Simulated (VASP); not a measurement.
# MgO2 (R-3m) in VASP: further runs, part 2 of 2

VASP 6.6.1. The steps go on from the part before.

## Step 3: Single point, r2SCAN (strain +0.015 along x and y, +0.015 along z)

Input file POSCAR:

```
MgO2
1.0
    1.6288324313      0.9404068427      3.5463885580
   -1.6288324313      0.9404068427      3.5463885580
    0.0000000000     -1.8808136853      3.5463885580
Mg O
1 2
Direct
    0.0000000000      0.0000000000      0.0000000000
    0.4287860000      0.4287860000      0.4287860000
    0.5712140000      0.5712140000      0.5712140000
```

Input file INCAR.step1:

```
PREC     = Accurate       # precision mode
ENCUT    = 920            # plane-wave cutoff, eV
ISMEAR   = 0              # smearing method
SIGMA    = 0.05           # smearing width, eV
LREAL    = F              # projectors in reciprocal space
LASPH    = T              # aspherical terms in the spheres
NELM     = 120            # most SCF steps
NBANDS   = 18             # bands
GGA      = PE             # functional
ALGO     = Normal         # electronic algorithm
EDIFF    = 1E-5           # SCF threshold, eV
LWAVE    = T              # write WAVECAR
LCHARG   = F              # write CHGCAR
GGA_COMPAT= F
```

Input file INCAR.step2:

```
PREC     = Accurate       # precision mode
ENCUT    = 920            # plane-wave cutoff, eV
EDIFF    = 1E-6           # SCF threshold, eV
ISMEAR   = 0              # smearing method
SIGMA    = 0.05           # smearing width, eV
LREAL    = F              # projectors in reciprocal space
LASPH    = T              # aspherical terms in the spheres
NELM     = 120            # most SCF steps
ALGO     = Normal         # electronic algorithm
ISIF     = 2              # what is computed and relaxed
LWAVE    = F              # write WAVECAR
LCHARG   = F              # write CHGCAR
METAGGA  = R2SCAN         # meta-GGA
LMIXTAU  = T            
NBANDS   = 18             # bands
ISTART   = 1            
GGA_COMPAT= F
```

Input file KPOINTS:

```
Automatic mesh
0
Gamma
  12 12 12
```

Potentials or basis: VASP PAW PBE potentials, release 64 (Mg_sv, O).

Started as:

```
$ cat potpaw_PBE.64/Mg_sv/POTCAR potpaw_PBE.64/O/POTCAR > POTCAR
$ cp INCAR.step1 INCAR
$ mpirun -np 1 vasp_std > vasp.out
$ cp INCAR.step2 INCAR
$ mpirun -np 1 vasp_std > vasp.out
```

OUTCAR:

```text
PREC = Accurate
   ENCUT = 920
   EDIFF = 1E-6
   ISMEAR = 0
   LREAL = F
   LASPH = T
   NELM = 120
   ISIF = 2
   METAGGA = R2SCAN
   ISTART = 1

 ion  position               nearest neighbor table
   1  0.000  0.000  0.000-
   2  0.429  0.429  0.429-   3 1.52
   3  0.571  0.571  0.571-   2 1.52

  LATTYP: Found a trigonal (rhomboedric) cell.
 ALAT       =     4.0142660504
 COS(alpha) =     0.6707160927

  Lattice vectors:

 A1 = (   1.6288324313,   0.9404068427,   3.5463885580)
 A2 = (  -1.6288324313,   0.9404068427,   3.5463885580)
 A3 = (   0.0000000000,  -1.8808136853,   3.5463885580)

Analysis of symmetry for initial positions (statically):
=====================================================================
 Subroutine PRICEL returns:
 Original cell was already a primitive cell.

 Routine SETGRP: Setting up the symmetry group for a
 trigonal (rhombohedral) supercell.

 Subroutine GETGRP returns: Found 12 space group operations
 (whereof 12 operations were pure point group operations)
 out of a pool of 12 trial point group operations.

The static configuration has the point symmetry D_3d.

Analysis of symmetry for dynamics (positions and initial velocities):
=====================================================================
 Subroutine PRICEL returns:
 Original cell was already a primitive cell.

 Routine SETGRP: Setting up the symmetry group for a
 trigonal (rhombohedral) supercell.

 Subroutine GETGRP returns: Found 12 space group operations
 (whereof 12 operations were pure point group operations)
 out of a pool of 12 trial point group operations.

The dynamic configuration has the point symmetry D_3d.

 Subroutine INISYM returns: Found 12 space group operations
 (whereof 12 operations are pure point group operations),
 and found     1 'primitive' translations

----------------------------------------------------------------------------------------

                                     Primitive cell

  volume of cell :      32.5934

  direct lattice vectors                    reciprocal lattice vectors
     1.628832431  0.940406843  3.546388558     0.306968348  0.177228258  0.093992333
    -1.628832431  0.940406843  3.546388558    -0.306968348  0.177228258  0.093992333
     0.000000000 -1.880813685  3.546388558     0.000000000 -0.354456516  0.093992333

  length of vectors
     4.014266050  4.014266050  4.014266050     0.366706941  0.366706941  0.366706941

  position of ions in fractional coordinates (direct lattice)
     0.000000000  0.000000000  0.000000000
     0.428786000  0.428786000  0.428786000
     0.571214000  0.571214000  0.571214000

  ion indices of the primitive-cell ions
   primitive index   ion index
                 1           1
                 2           2
                 3           3

----------------------------------------------------------------------------------------

 KPOINTS: Automatic mesh

Automatic generation of k-mesh.
 Grid dimensions read from file:
 generate k-points for:   12   12   12

 Generating k-lattice:

  Cartesian coordinates                     Fractional coordinates (reciprocal lattice)
     0.025580696  0.014769022  0.007832694     0.083333333  0.000000000  0.000000000
    -0.025580696  0.014769022  0.007832694     0.000000000  0.083333333  0.000000000
     0.000000000 -0.029538043  0.007832694     0.000000000  0.000000000  0.083333333

  Length of vectors
     0.030558912  0.030558912  0.030558912

  Shift w.r.t. Gamma in fractional coordinates (k-lattice)
     0.000000000  0.000000000  0.000000000

 Subroutine IBZKPT returns following result:
 ===========================================

 Found    189 irreducible k-points:

 Following reciprocal coordinates:
            Coordinates               Weight
  0.000000  0.000000  0.000000      1.000000
  0.083333  0.000000 -0.000000      6.000000
  0.166667  0.000000  0.000000      6.000000
  0.250000  0.000000  0.000000      6.000000
  0.333333  0.000000  0.000000      6.000000
  0.416667  0.000000 -0.000000      6.000000
[... 16 lines left out ...]
  0.500000  0.166667  0.000000     12.000000
 -0.416667  0.166667  0.000000     12.000000
 [... further k-points ...]
   k-points           NKPTS =    189   k-points in BZ     NKDIM =    189   number of bands    NBANDS=     18
   number of dos      NEDOS =    301   number of ions     NIONS =      3
   total plane-waves  NPLWV =  64000
   dimension x,y,z NGX =    40 NGY =   40 NGZ =   40
   dimension x,y,z NGXF=    80 NGYF=   80 NGZF=   80
   ions per type =               1   2
   NGX,Y,Z   is equivalent  to a cutoff of  16.57, 16.57, 16.57 a.u.
   NGXF,Y,Z  is equivalent  to a cutoff of  33.13, 33.13, 33.13 a.u.
 SYSTEM =  unknown system
   PREC   = accura    normal or accurate (medium, high low for compatibility)
   ISTART =      1    job   : 0-new  1-cont  2-samecut
   ICHARG =      0    charge: 1-file 2-atom 10-const
   ISPIN  =      1    spin polarized calculation?
   LNONCOLLINEAR =      F non collinear calculations
   LSORBIT =      F    spin-orbit coupling
   LASPH  =      T    aspherical Exc in radial PAW
   ENCUT  =  920.0 eV  67.62 Ry    8.22 a.u.   9.93  9.93  9.93*2*pi/ulx,y,z
   NELM   =    120;   NELMIN=  2; NELMDL=  0     # of ELM steps
   EDIFF  = 0.1E-05   stopping-criterion for ELM
   LREAL  =      F    real-space projection
   EDIFFG = 0.1E-04   stopping-criterion for IOM
   NSW    =      0    number of steps for IOM
   IBRION =     -1    ionic relax: 0-MD 1-quasi-New 2-CG
   NFREE  =      0    steps in history (QN), initial steepest desc. (CG)
   ISIF   =      2    stress and relaxation
   ISYM   =      2    0-nonsym 1-usesym 2-fastsym
   POTIM  = 0.5000    time-step for ionic-motion
   TEBEG  =    0.0;   TEEND  =   0.0 temperature during run
   PSTRESS=    0.0 pullay stress
   NELECT =      22.0000    total number of electrons
   NUPDOWN=      -1.0000    fix difference up-down
   EMIN   =  10.00;   EMAX   =-10.00  energy-range for DOS
   EFERMI =   0.00;   METHOD = LEGACY
   ISMEAR =     0;   SIGMA  =   0.05  broadening in eV -4-tet -1-fermi 0-gaus
   EFERMI_NEDOS =   21; number of points for ismear=-14 and -15
   IALGO  =     38    algorithm
   IMIX   =      4    mixing-type and parameters
     AMIX     =   0.40;   BMIX     =  1.00
     AMIX_MAG =   1.60;   BMIX_MAG =  1.00
  volume/ion in A,a.u.               =      10.86        73.32
  Fermi-wavevector in a.u.,A,eV,Ry     =   1.436060  2.713759 28.058849  2.062267
  Thomas-Fermi vector in A             =   2.555290
   LORBIT       =      0    0 simple, 1 ext, 2 COOP (PROOUT), +10 PAW based schemes
   METAGGA = R2SCAN    functional components
   LHFCALC =     F    Hartree Fock is set to
   AEXX    =    0.0000 exact exchange contribution
   IVDW    =     0    specifies the selected vdW correction
   LEPSILON=     F    determine dielectric tensor
   LRPA    =     F    only Hartree local field effects (RPA)
 non-spin polarized calculation
 Gauss-broadening in eV      SIGMA  =   0.05
  energy-cutoff  :      920.00
  volume of cell :       32.59
 maximum number of plane-waves:      2080
   NGX = 19   NGY = 19   NGZ = 19

 number of electron      22.0000002 magnetization

 Free energy of the ion-electron system (eV)
  ---------------------------------------------------
  ext. energy  EPLUGINS =         0.00000000
  ---------------------------------------------------
  free energy    TOTEN  =       -21.49658103 eV

  energy without entropy =      -21.49658103  energy(sigma->0) =      -21.49658103

 E-fermi :   2.0458     XC(G=0): -10.7816

 val. band max:        1.6944733930   @ k =   0.5000   0.5000   0.5000
 cond. band min:       4.3590932465   @ k =   0.5000   0.5000   0.5000
 fundamental gap:      2.6646198535
 Fermi energy:         2.0458315221

 k-point     1 :       0.0000    0.0000    0.0000
  band No.  band energies     occupation
      1     -74.6157      2.00000
      2     -39.7447      2.00000
      3     -39.7159      2.00000
      4     -39.7159      2.00000
      5     -20.1581      2.00000
      6     -13.7244      2.00000
[... 10 lines left out ...]
     17      17.3565      0.00000
     18      19.0761      0.00000
[... 463 lines left out ...]
 k-point    24 :      -0.4167    0.1667    0.0000
  band No.  band energies     occupation
      1     -74.6142      2.00000
      2     -39.7417      2.00000
      3     -39.7392      2.00000
      4     -39.7257      2.00000
      5     -19.6620      2.00000
      6     -14.0332      2.00000
[... 10 lines left out ...]
     17      17.1062      0.00000
     18      19.7085      0.00000

 [... further k-points ...]

------------------------ aborting loop because EDIFF is reached ----------------------------------------

  FORCE on cell =-STRESS in cart. coord.  units (eV):
  Direction    XX          YY          ZZ          XY          YZ          ZX
  --------------------------------------------------------------------------------------
  -------------------------------------------------------------------------------------
  Total       -1.7443097     -1.7443097     -2.4638238      0.0000000     -0.0000000      0.0000000
  in kB      -85.7441334    -85.7441333   -121.1129208      0.0000000     -0.0000000      0.0000000
  external PRESSURE =     -97.5337292 kB  Pullay stress =       0.0000000 kB

 VOLUME and BASIS-vectors are now :
 -----------------------------------------------------------------------------
  energy-cutoff  :      920.00
  volume of cell :       32.59
      direct lattice vectors                 reciprocal lattice vectors
     1.628832431  0.940406843  3.546388558     0.306968348  0.177228258  0.093992333
    -1.628832431  0.940406843  3.546388558    -0.306968348  0.177228258  0.093992333
     0.000000000 -1.880813685  3.546388558     0.000000000 -0.354456516  0.093992333

 POSITION                                       TOTAL-FORCE (eV/Angst)
 -----------------------------------------------------------------------------------
      0.00000      0.00000      0.00000         0.000000     -0.000000      0.000000
      0.00000      0.00000      4.56193         0.000000      0.000000      0.245501
      0.00000      0.00000      6.07724         0.000000     -0.000000     -0.245501
 -----------------------------------------------------------------------------------
    total drift:                                0.000000     -0.000000      0.000000

  FREE ENERGIE OF THE ION-ELECTRON SYSTEM (eV)
  ---------------------------------------------------
  free  energy   TOTEN  =       -21.4965810310 eV

  energy  without entropy=      -21.4965810310  energy(sigma->0) =      -21.49658103
```

It took 7.9 min on 1 thread of Intel Xeon 6975P-C (Granite Rapids), shared host; peak memory 0.41 GiB.

What came out:

```
Free energy            : -21.4966 eV
Pressure               : -9.8 GPa
Largest force          : 0.246 eV/Å
Band gap on the k mesh : 2.66 eV
```

Forces on the atoms (eV/Å):
```
Mg   0.000  0.000  0.000
O    0.000  0.000  0.246
O    0.000  0.000 -0.246
```

Stress tensor (GPa, compression positive):
```
 -8.57   0.00   0.00
  0.00  -8.57   0.00
  0.00   0.00 -12.11
```

Caveat: the cell differs from its parent crystal (strain +0.015 along x and y, +0.015 along z); the cell stands under tension; the PAW data sets were made with another functional, which shifts forces and pressure a little. A k mesh can miss the band edges.
